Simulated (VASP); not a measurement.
# TiC in VASP: notebook

The runs below take TiC through single point, with PBE.

Everything below comes from runs of VASP 6.6.1. Logs are shortened: lines on timing, memory, paths and dates and some standing lists are left out, and cuts for length are marked.

## Step 1: The cell of the first run

The cell holds a slab with vacuum, 4 atoms: a = 3.064 Å, b = 3.064 Å, c = 18.166 Å, α = 90.00°, β = 90.00°, γ = 90.00°.

## Step 2: Single point, PBE

INCAR

```
  PREC = Accurate
  ENCUT = 520
  EDIFF = 1E-6
  ISMEAR = -1
  SIGMA = 0.05
  LREAL = F
  LASPH = T
  NELM = 100
  ALGO = Normal
  ISIF = 2
  LWAVE = F
  LCHARG = T
  LDIPOL = T
  IDIPOL = 3
  DIPOL = 0.5 0.5 0.500
  GGA = PE
  LELF = T
  LVHAR = T
  LVACPOTAV = T
  NBANDS = 24
```

KPOINTS

```
Automatic mesh
0
Gamma
  13 13 1
```

POSCAR

```
TiC
1.0
    3.0637012665      0.0000000000      0.0000000000
    0.0000000000      3.0637012665      0.0000000000
    0.0000000000      0.0000000000     18.1664000000
Ti C
2 2
Direct
    0.0000000000      0.0000000000      0.4403744291
    0.5000000000      0.5000000000      0.5596255709
    0.5000000000      0.5000000000      0.4403744291
    0.0000000000      0.0000000000      0.5596255709
```

Potentials or basis: VASP PAW PBE potentials, release 64 (Ti_sv, C).

Command:

```bash
$ cat potpaw_PBE.64/Ti_sv/POTCAR potpaw_PBE.64/C/POTCAR > POTCAR
$ mpirun -np 1 vasp_std > vasp.out
```

OUTCAR:

```text
PREC = Accurate
   ENCUT = 520
   EDIFF = 1E-6
   ISMEAR = -1
   LREAL = F
   LASPH = T
   NELM = 100
   ISIF = 2
   GGA = PE

 ion  position               nearest neighbor table
   1  0.000  0.000  0.440-   3 2.17   3 2.17   3 2.17   3 2.17   4 2.17
   2  0.500  0.500  0.560-   4 2.17   4 2.17   4 2.17   4 2.17   3 2.17
   3  0.500  0.500  0.440-   1 2.17   1 2.17   1 2.17   1 2.17   2 2.17
   4  0.000  0.000  0.560-   2 2.17   2 2.17   2 2.17   2 2.17   1 2.17

  LATTYP: Found a simple tetragonal cell.
 ALAT       =     3.0637012665
 C/A-ratio  =     5.9295598427

  Lattice vectors:

 A1 = (   3.0637012665,   0.0000000000,   0.0000000000)
 A2 = (   0.0000000000,   3.0637012665,   0.0000000000)
 A3 = (   0.0000000000,   0.0000000000,  18.1664000000)

Analysis of symmetry for initial positions (statically):
=====================================================================
 Subroutine PRICEL returns:
 Original cell was already a primitive cell.

 Routine SETGRP: Setting up the symmetry group for a
 simple tetragonal supercell.

 Subroutine GETGRP returns: Found 16 space group operations
 (whereof  8 operations were pure point group operations)
 out of a pool of 16 trial point group operations.

The static configuration has the point symmetry C_4v.
 The point group associated with its full space group is D_4h.

Analysis of symmetry for dynamics (positions and initial velocities):
=====================================================================
 Subroutine PRICEL returns:
 Original cell was already a primitive cell.

 Routine SETGRP: Setting up the symmetry group for a
 simple tetragonal supercell.

 Subroutine GETGRP returns: Found 16 space group operations
 (whereof  8 operations were pure point group operations)
 out of a pool of 16 trial point group operations.

The dynamic configuration has the point symmetry C_4v.
 The point group associated with its full space group is D_4h.

 Subroutine INISYM returns: Found 16 space group operations
 (whereof  8 operations are pure point group operations),
 and found     1 'primitive' translations

----------------------------------------------------------------------------------------

                                     Primitive cell

  volume of cell :     170.5147

  direct lattice vectors                    reciprocal lattice vectors
     3.063701266  0.000000000  0.000000000     0.326402581  0.000000000  0.000000000
[... 91 lines left out ...]
   LREAL  =      F    real-space projection
   EDIFFG = 0.1E-04   stopping-criterion for IOM
   NSW    =      0    number of steps for IOM
   IBRION =     -1    ionic relax: 0-MD 1-quasi-New 2-CG
   NFREE  =      0    steps in history (QN), initial steepest desc. (CG)
   ISIF   =      2    stress and relaxation
   ISYM   =      2    0-nonsym 1-usesym 2-fastsym
   POTIM  = 0.5000    time-step for ionic-motion
   TEBEG  =    0.0;   TEEND  =   0.0 temperature during run
   PSTRESS=    0.0 pullay stress
   NELECT =      32.0000    total number of electrons
   NUPDOWN=      -1.0000    fix difference up-down
   EMIN   =  10.00;   EMAX   =-10.00  energy-range for DOS
   EFERMI =   0.00;   METHOD = LEGACY
   ISMEAR =    -1;   SIGMA  =   0.05  broadening in eV -4-tet -1-fermi 0-gaus
   EFERMI_NEDOS =   21; number of points for ismear=-14 and -15
   IALGO  =     38    algorithm
   IMIX   =      4    mixing-type and parameters
     AMIX     =   0.40;   BMIX     =  1.00
     AMIX_MAG =   1.60;   BMIX_MAG =  1.00
  volume/ion in A,a.u.               =      42.63       287.67
  Fermi-wavevector in a.u.,A,eV,Ry     =   0.937283  1.771209 11.952720  0.878500
  Thomas-Fermi vector in A             =   2.064379
   LORBIT       =      0    0 simple, 1 ext, 2 COOP (PROOUT), +10 PAW based schemes
   GGA     = PE    functional components
   LHFCALC =     F    Hartree Fock is set to
   AEXX    =    0.0000 exact exchange contribution
   IVDW    =     0    specifies the selected vdW correction
   LEPSILON=     F    determine dielectric tensor
   LRPA    =     F    only Hartree local field effects (RPA)
 non-spin polarized calculation
  energy-cutoff  :      520.00
  volume of cell :      170.51
 maximum number of plane-waves:      4631
 NGX is ok and might be reduce to    24

 number of electron      32.0000011 magnetization

 dipolmoment           0.000000      0.000000     -0.000000 electrons x Angstroem

 Free energy of the ion-electron system (eV)
  ---------------------------------------------------
  ext. energy  EPLUGINS =         0.00000000
  ---------------------------------------------------
  free energy    TOTEN  =       -35.27319293 eV

  energy without entropy =      -35.26688965  energy(sigma->0) =      -35.27004129

 E-fermi :  -0.3577     XC(G=0):  -4.0227

 val. band max:       -0.4037923915   @ k =   0.4615   0.4615   0.0000
 cond. band min:      -0.3467165035   @ k =   0.0000   0.0000   0.0000
 fundamental gap:      0.0570758880
 Fermi energy:        -0.3577211837

 k-point     1 :       0.0000    0.0000    0.0000
  band No.  band energies     occupation
      1     -57.2880      2.00000
      2     -57.2410      2.00000
      3     -33.8443      2.00000
      4     -33.6352      2.00000
      5     -33.3366      2.00000
      6     -33.3366      2.00000
[... 637 lines left out ...]
     23       3.3726      0.00000
     24       3.6378      0.00000

 [... further k-points ...]

------------------------ aborting loop because EDIFF is reached ----------------------------------------

  FORCE on cell =-STRESS in cart. coord.  units (eV):
  Direction    XX          YY          ZZ          XY          YZ          ZX
  --------------------------------------------------------------------------------------
  -------------------------------------------------------------------------------------
  Total       -4.3149706     -4.3149706     -2.2825937      0.0000000      0.0000000      0.0000000
  in kB      -40.5440118    -40.5440118    -21.4475398      0.0000000      0.0000000      0.0000000
  external PRESSURE =     -34.1785212 kB  Pullay stress =       0.0000000 kB

 VOLUME and BASIS-vectors are now :
 -----------------------------------------------------------------------------
  energy-cutoff  :      520.00
  volume of cell :      170.51
      direct lattice vectors                 reciprocal lattice vectors
     3.063701266  0.000000000  0.000000000     0.326402581  0.000000000  0.000000000
     0.000000000  3.063701266  0.000000000     0.000000000  0.326402581  0.000000000
     0.000000000  0.000000000 18.166400000     0.000000000  0.000000000  0.055046680

 POSITION                                       TOTAL-FORCE (eV/Angst)
 -----------------------------------------------------------------------------------
      0.00000      0.00000      8.00002         0.000000      0.000000      1.231417
      1.53185      1.53185     10.16638         0.000000      0.000000     -1.231417
      1.53185      1.53185      8.00002         0.000000     -0.000000     -0.185720
      0.00000      0.00000     10.16638         0.000000      0.000000      0.185720
 -----------------------------------------------------------------------------------
    total drift:                                0.000000     -0.000000      0.000000

  FREE ENERGIE OF THE ION-ELECTRON SYSTEM (eV)
  ---------------------------------------------------
  free  energy   TOTEN  =       -35.2731929312 eV

  energy  without entropy=      -35.2668896463  energy(sigma->0) =      -35.27004129

 vacuum level on the upper side and lower side of the slab         3.171         3.171
```

stdout:

```text
POSCAR found type information on POSCAR TiC
 POSCAR found :  2 types and       4 ions
 scaLAPACK will be used
 LDA part: xc-table for (Slater+PW92), standard interpolation
 POSCAR, INCAR and KPOINTS ok, starting setup
 FFT: planning ... GRIDC
 FFT: planning ... GRID_SOFT
 FFT: planning ... GRID
 WAVECAR not read
 entering main loop
 -----------------------------------------------------------------------------
|                                                                             |
|           W    W    AA    RRRRR   N    N  II  N    N   GGGG   !!!           |
|           W    W   A  A   R    R  NN   N  II  NN   N  G    G  !!!           |
|           W    W  A    A  R    R  N N  N  II  N N  N  G       !!!           |
|           W WW W  AAAAAA  RRRRR   N  N N  II  N  N N  G  GGG   !            |
|           WW  WW  A    A  R   R   N   NN  II  N   NN  G    G                |
|           W    W  A    A  R    R  N    N  II  N    N   GGGG   !!!           |
|                                                                             |
|     Did not find any points to average over, which means that no vacuum     |
|     field-free region was found. Please increase the size of  your cell     |
|     in the dimension of the dipole correction to obtain accurate            |
|     workfunction values.                                                    |
|                                                                             |
 -----------------------------------------------------------------------------
```

Run time: 2.5 min. Hardware: 1 thread of Intel Xeon 8481C, shared host; peak memory 0.32 GiB.

Results:

| Property | Result |
| --- | --- |
| Free energy | -35.2732 eV |
| Largest force | 1.231 eV/Å |
| Band gap on the k mesh | zero (bands 16 and 17 overlap by 0.22 eV) |

Forces in eV/Å, atoms in the order of the input:
```
Ti   0.000  0.000  1.231
Ti   0.000  0.000 -1.231
C    0.000  0.000 -0.186
C    0.000  0.000  0.186
```

## Step 3: Single point, PBE

INCAR

```
PREC = Accurate
ENCUT = 520
EDIFF = 1E-6
ISMEAR = -1
SIGMA = 0.05
LREAL = False
LASPH = True
NELM = 100
ALGO = Normal
ISIF = 2
LWAVE = False
LCHARG = True
LDIPOL = True
IDIPOL = 3
DIPOL = 0.5 0.5 0.500
GGA = PE
LELF = True
LVHAR = True
LVACPOTAV = True
NBANDS = 24
```

KPOINTS

```
regular mesh
0
Gamma
  13 13 1
```

POSCAR

```
TiC
1.0
    3.0637012665      0.0000000000      0.0000000000
    0.0000000000      3.0637012665      0.0000000000
    0.0000000000      0.0000000000     18.1664000000
Ti C
2 2
Direct
    0.0000000000      0.0000000000      0.4441097570
    0.5000000000      0.5000000000      0.5558902573
    0.5000000000      0.5000000000      0.4403882599
    0.0000000000      0.0000000000      0.5596117259
```

Potentials or basis: VASP PAW PBE potentials, release 64 (Ti_sv, C).

Command:

```bash
$ cat potpaw_PBE.64/Ti_sv/POTCAR potpaw_PBE.64/C/POTCAR > POTCAR
$ mpirun -np 1 vasp_std > vasp.out
```

Run time: 2.5 min. Hardware: 1 thread of Intel Xeon 8481C, shared host; peak memory 0.32 GiB.

The run converged. Its results:

| Item | Value |
| --- | --- |
| Free energy | -35.3602 eV |
| Largest force | 0.005 eV/Å |
| Band gap on the k mesh | zero (bands 16 and 17 overlap by 0.32 eV) |

Forces in eV/Å, atoms in the order of the input:
```
Ti   0.000  0.000  0.005
Ti   0.000  0.000 -0.005
C    0.000  0.000 -0.001
C    0.000  0.000  0.001
```

Levels at points of the mesh, in eV from the Fermi level:
| k point | band 13 | band 14 | band 15 | band 16 | band 17 | band 18 | band 19 | band 20 |
| --- | --- | --- | --- | --- | --- | --- | --- | --- |
| (0.00, 0.00, 0.00) | -1.19 | -0.02 | -0.02 | 0.23 | 0.80 | 0.80 | 0.84 | 1.84 |

The gap in the log of VASP goes by the Fermi energy; the results here count the filled bands.